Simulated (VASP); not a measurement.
# TePtS in VASP: settings compared, part 2 of 2

VASP 6.6.1. Earlier steps stand in the parts before.

### Step 3. Single point, r2SCAN (uniaxial x strain +0.5%)

Input file POSCAR:

```
TePtS
1.0
    3.7922560449      0.0000000000      0.0000000000
   -1.8961280225      3.2678508184      0.0000000000
    0.0000000000      0.0000000000     30.1057745008
Pt S Te
1 1 1
Direct
    0.0001580729      0.0003161457      0.3014890497
    0.3336871227      0.6673742455      0.3413422626
    0.6661548044      0.3323096088      0.2540066017
```

Input file INCAR.step1:

```
SYSTEM = TePtS
ALGO = Normal
DIPOL = 0.5 0.5 0.299
EDIFF = 1E-4
ENCUT = 520
GGA = PE
IDIPOL = 3
ISMEAR = 0
LASPH = .TRUE.
LCHARG = .FALSE.
LDIPOL = .TRUE.
LREAL = .FALSE.
LWAVE = .TRUE.
NBANDS = 18
NELM = 100
PREC = Accurate
SIGMA = 0.01
```

Input file INCAR.step2:

```
SYSTEM = TePtS
ALGO = Normal
DIPOL = 0.5 0.5 0.299
EDIFF = 1E-6
ENCUT = 520
IDIPOL = 3
ISIF = 2
ISMEAR = 0
ISTART = 1
LASPH = .TRUE.
LCHARG = .FALSE.
LDIPOL = .TRUE.
LMIXTAU = .TRUE.
LREAL = .FALSE.
LWAVE = .FALSE.
METAGGA = R2SCAN
NBANDS = 18
NELM = 100
PREC = Accurate
SIGMA = 0.01
```

Input file KPOINTS:

```
k-points
0
G
  12 12 1
  0 0 0
```

Potentials or basis: VASP PAW PBE potentials, release 64 (Pt, S, Te).

Command:

```sh
cat potpaw_PBE.64/Pt/POTCAR potpaw_PBE.64/S/POTCAR potpaw_PBE.64/Te/POTCAR > POTCAR
cp INCAR.step1 INCAR
mpirun -np 1 vasp_std > vasp.out
cp INCAR.step2 INCAR
mpirun -np 1 vasp_std > vasp.out
```

OUTCAR:

```text
SYSTEM = TePtS
   EDIFF = 1E-6
   ENCUT = 520
   ISIF = 2
   ISMEAR = 0
   ISTART = 1
   LASPH = .TRUE.
   LREAL = .FALSE.
   METAGGA = R2SCAN
   NELM = 100
   PREC = Accurate

 ion  position               nearest neighbor table
   1  0.000  0.000  0.301-   2 2.49   2 2.49   2 2.49   3 2.61   3 2.61   3 2.61
   2  0.334  0.667  0.341-   1 2.49   1 2.49   1 2.49
   3  0.666  0.332  0.254-   1 2.61   1 2.61   1 2.61

  Warning from LATTYP: Monoclinic adjustment (A1->A3, A2->A1, A3->A2)!
  LATTYP: Found a base centered orthorhombic cell.
 ALAT       =     3.7922560449
 B/A-ratio  =     1.7234336393
 C/A-ratio  =     7.9387504811

  Lattice vectors:

 A1 = (   1.8961280225,  -3.2678508184,   0.0000000000)
 A2 = (   1.8961280224,   3.2678508184,   0.0000000000)
 A3 = (   0.0000000000,   0.0000000000,  30.1057745008)

Analysis of symmetry for initial positions (statically):
=====================================================================
 Subroutine PRICEL returns:
 Original cell was already a primitive cell.

 Routine SETGRP: Setting up the symmetry group for a
 base centered orthorhombic supercell.

[... 174 lines left out ...]
 fundamental gap:      1.0920552284
 Fermi energy:        -3.5575895551

 k-point     1 :       0.0000    0.0000    0.0000
  band No.  band energies     occupation
      1     -17.5552      2.00000
      2     -15.3764      2.00000
      3      -9.0035      2.00000
      4      -8.9934      2.00000
      5      -8.8942      2.00000
      6      -6.8512      2.00000
[... 481 lines left out ...]
      5      -7.9720      2.00000
      6      -7.4749      2.00000
[... 10 lines left out ...]
     17       4.7338      0.00000
     18       5.0838      0.00000

 [... further k-points ...]

------------------------ aborting loop because EDIFF is reached ----------------------------------------

 vacuum level on the upper side and lower side of the slab       (xc-potential included)         0.758        -0.791

  FORCE on cell =-STRESS in cart. coord.  units (eV):
  Direction    XX          YY          ZZ          XY          YZ          ZX
  --------------------------------------------------------------------------------------
  -------------------------------------------------------------------------------------
  Total       -0.3468427     -0.1338452     -0.0574385      0.0000000      0.0058739     -0.0000000
  in kB       -1.4894760     -0.5747828     -0.2466628      0.0000000      0.0252247     -0.0000000
  external PRESSURE =      -0.7703072 kB  Pullay stress =       0.0000000 kB

 VOLUME and BASIS-vectors are now :
 -----------------------------------------------------------------------------
  energy-cutoff  :      520.00
  volume of cell :      373.09
      direct lattice vectors                 reciprocal lattice vectors
     3.792256045  0.000000000  0.000000000     0.263695275  0.153005761  0.000000000
    -1.896128022  3.267850818  0.000000000     0.000000000  0.306011521  0.000000000
     0.000000000  0.000000000 30.105774501     0.000000000  0.000000000  0.033216219

 POSITION                                       TOTAL-FORCE (eV/Angst)
 -----------------------------------------------------------------------------------
      0.00000      0.00103      9.07656         0.000000     -0.004589      0.009373
     -0.00000      2.18088     10.27637        -0.000000      0.004762     -0.020156
      1.89613      1.08594      7.64707         0.000000     -0.000173      0.010783
 -----------------------------------------------------------------------------------
    total drift:                               -0.000001     -0.000088      0.000178

  FREE ENERGIE OF THE ION-ELECTRON SYSTEM (eV)
  ---------------------------------------------------
  free  energy   TOTEN  =       -85.8985890783 eV

  energy  without entropy=      -85.8985890783  energy(sigma->0) =      -85.89858908

 vacuum level on the upper side and lower side of the slab         2.953         1.376
```

OSZICAR.step1:

```text
N       E                     dE             d eps       ncg     rms          rms(c)
DAV:   1     0.168841570524E+03    0.16884E+03   -0.66492E+03  1548   0.847E+02
DAV:   2     0.550033088692E+01   -0.16334E+03   -0.15344E+03  2532   0.148E+02
DAV:   3    -0.148442904105E+02   -0.20345E+02   -0.20195E+02  1968   0.650E+01
DAV:   4    -0.152396761486E+02   -0.39539E+00   -0.39461E+00  2124   0.109E+01
DAV:   5    -0.152491197468E+02   -0.94436E-02   -0.94430E-02  2318   0.165E+00    0.137E+01
DAV:   6    -0.143738960369E+02    0.87522E+00   -0.54197E+00  2048   0.201E+01    0.893E+00
DAV:   7    -0.142727528326E+02    0.10114E+00   -0.21575E+00  1834   0.108E+01    0.353E+00
DAV:   8    -0.141956088296E+02    0.77144E-01   -0.31265E-01  2022   0.398E+00    0.650E-01
DAV:   9    -0.141947339145E+02    0.87492E-03   -0.52985E-02  1996   0.160E+00    0.402E-01
DAV:  10    -0.141941486932E+02    0.58522E-03   -0.56544E-03  2158   0.437E-01    0.223E-01
DAV:  11    -0.141942617992E+02   -0.11311E-03   -0.81938E-04  1984   0.167E-01    0.129E-01
DAV:  12    -0.141943301688E+02   -0.68370E-04   -0.38107E-04  1790   0.966E-02
   1 F= -.14194330E+02 E0= -.14194330E+02  d E =-.277671E-49
```

It took 33 min on 1 thread of AMD EPYC 7R13 (Zen 3), shared host; peak memory 0.67 GiB.

What came out:

| Quantity | Value |
| --- | --- |
| Free energy | -85.8986 eV |
| Largest force | 0.021 eV/Å |
| Band gap on the k mesh | 1.09 eV (least direct gap 1.55 eV) |

Forces on the atoms (eV/Å):
```
Pt   0.000 -0.005  0.009
S    0.000  0.005 -0.020
Te   0.000  0.000  0.011
```

Levels at points of the mesh, in eV from the valence-band top:
```csv
k point,band 8,band 9,band 10,band 11,band 12,band 13,band 14,band 15
"(0.00, 0.00, 0.00)",-1.74,-0.44,-0.07,-0.03,3.10,3.11,4.53,5.23
"(0.50, 0.00, 0.00)",-2.67,-2.32,-1.96,-1.39,2.33,2.70,4.39,6.25
"(0.00, 0.50, 0.00)",-2.67,-2.30,-2.00,-1.37,2.35,2.69,4.36,6.21
```

Caveat: the cell differs from its parent crystal (uniaxial x strain +0.5%); the PAW data sets were made with another functional, which shifts forces and pressure a little; spin-orbit coupling is left out, which moves the levels of the heavy elements.

### Step 4. Single point, PBE (strain -5.0%)

Input file INCAR:

```
SYSTEM = TePtS
PREC = Accurate
ENCUT = 520
EDIFF = 1E-7
ISMEAR = -1
SIGMA = 0.02
LREAL = .FALSE.
LASPH = .TRUE.
NELM = 60
ALGO = Normal
ISIF = 2
LWAVE = .FALSE.
LCHARG = .FALSE.
LDIPOL = .TRUE.
IDIPOL = 3
DIPOL = 0.5 0.5 0.299
GGA = PE
NBANDS = 18
```

Input file KPOINTS:

```
Automatic mesh
0
G
  12 12 1
  0 0 0
```

Input file POSCAR:

```
TePtS
1.0
    3.5847196444      0.0000000000      0.0000000000
   -1.7923598222      3.1044582775      0.0000000000
    0.0000000000      0.0000000000     30.1057745008
Pt S Te
1 1 1
Direct
    0.0000000000      0.0000000000      0.3021588931
    0.3333333333      0.6666666667      0.3448301985
    0.6666666667      0.3333333333      0.2498488224
```

Command:

```sh
cat potpaw_PBE.64/Pt/POTCAR potpaw_PBE.64/S/POTCAR potpaw_PBE.64/Te/POTCAR > POTCAR
mpirun -np 1 vasp_std > vasp.out
```

Run time: 7.1 min. Hardware: 1 thread of Intel Xeon 8259CL, shared host; peak memory 0.52 GiB.

Results (log left out):

| Quantity | Value |
| --- | --- |
| Free energy | -13.9659 eV |
| Largest force | 0.332 eV/Å |
| Band gap on the k mesh | 0.45 eV (least direct gap 1.36 eV) |

Forces on the atoms (eV/Å):
```
Pt   0.000  0.000  0.258
S    0.000  0.000  0.074
Te   0.000  0.000 -0.332
```

Levels at points of the mesh, in eV from the valence-band top:
| k point | band 9 | band 10 | band 11 | band 12 | band 13 | band 14 |
| --- | --- | --- | --- | --- | --- | --- |
| (0.00, 0.00, 0.00) | -1.12 | 0.00 | 0.00 | 2.91 | 2.91 | 3.55 |
| (0.50, 0.00, 0.00) | -2.39 | -2.04 | -1.85 | 1.85 | 2.25 | 3.70 |

Caveat: the cell differs from its parent crystal (strain -5.0%); spin-orbit coupling is left out, which moves the levels of the heavy elements.

### Step 5. Single point, PBE

This run uses another cell than the first one.

Input file INCAR:

```
SYSTEM = TePtS
  ALGO = Normal
  DIPOL = 0.5 0.5 0.299
  EDIFF = 1E-6
  ENCUT = 520
  GGA = PE
  IDIPOL = 3
  ISIF = 2
  ISMEAR = -1
  LASPH = .True.
  LCHARG = .False.
  LDIPOL = .True.
  LREAL = .False.
  LWAVE = .False.
  NBANDS = 18
  NELM = 100
  PREC = Accurate
  SIGMA = 0.02
```

Input file KPOINTS:

```
k-points
0
Gamma
  12 12 1
  0 0 0
```

Input file POSCAR:

```
TePtS
1.0
    3.7733890994      0.0000000000      0.0000000000
   -1.8866945497      3.2678508184      0.0000000000
    0.0000000000      0.0000000000     30.1057745008
Pt S Te
1 1 1
Direct
    0.0000000000      0.0000000000      0.3015163132
    0.3333333333      0.6666666667      0.3415035553
    0.6666666667      0.3333333333      0.2538180455
```

Command:

```sh
cat potpaw_PBE.64/Pt/POTCAR potpaw_PBE.64/S/POTCAR potpaw_PBE.64/Te/POTCAR > POTCAR
mpirun -np 1 vasp_std > vasp.out
```

It took 5.8 min on 1 thread of Intel Xeon 8259CL, shared host; peak memory 0.53 GiB.

It converged, with:

* Free energy: -14.1922 eV
* Largest force: 0.222 eV/Å
* Band gap on the k mesh: 0.96 eV (least direct gap 1.38 eV)

Forces in eV/Å, atoms in the order of the input:
```
Pt   0.000  0.000  0.210
S    0.000  0.000  0.012
Te   0.000  0.000 -0.222
```

Levels at points of the mesh, in eV from the valence-band top:
```tsv
k point	band 8	band 9	band 10	band 11	band 12	band 13	band 14	band 15
(0.00, 0.00, 0.00)	-1.67	-0.46	-0.01	-0.01	2.96	2.96	3.96	4.90
(0.50, 0.00, 0.00)	-2.53	-2.19	-1.86	-1.36	2.18	2.54	4.04	5.70
```

Caveat: spin-orbit coupling is left out, which moves the levels of the heavy elements.

### Step 6. Overview

```tsv
level	cell	smearing	gap on the mesh (eV)	largest force (eV/Å)
r2SCAN	a = 3.773, b = 3.745, c = 30.106 Å, angles 90.0, 90.0, 120.2°, 3 atoms, atomic positions A	gaussian 0.01 eV	1.03	0.02
r2SCAN	a = 3.792, b = 3.778, c = 30.106 Å, angles 90.0, 90.0, 120.1°, 3 atoms, atomic positions B	gaussian 0.01 eV	1.09	0.02
PBE	a = 3.585, b = 3.585, c = 30.106 Å, angles 90.0, 90.0, 120.0°, 3 atoms, atomic positions C	fermi-dirac 0.02 eV	0.45	0.33
PBE	a = 3.773, b = 3.773, c = 30.106 Å, angles 90.0, 90.0, 120.0°, 3 atoms, atomic positions D	fermi-dirac 0.02 eV	0.96	0.22
```

Alike in all rows: task single point; potentials or basis VASP PAW PBE potentials, release 64 (Pt, S, Te); no spin polarisation; k mesh 12 × 12 × 1; cutoff (eV) 520.

Caveats: spin-orbit coupling is left out, which moves the levels of the heavy elements; the PAW data sets were made with another functional, which shifts forces and pressure a little (at least some runs).

Absolute energies hang on the potentials; compare differences alone.
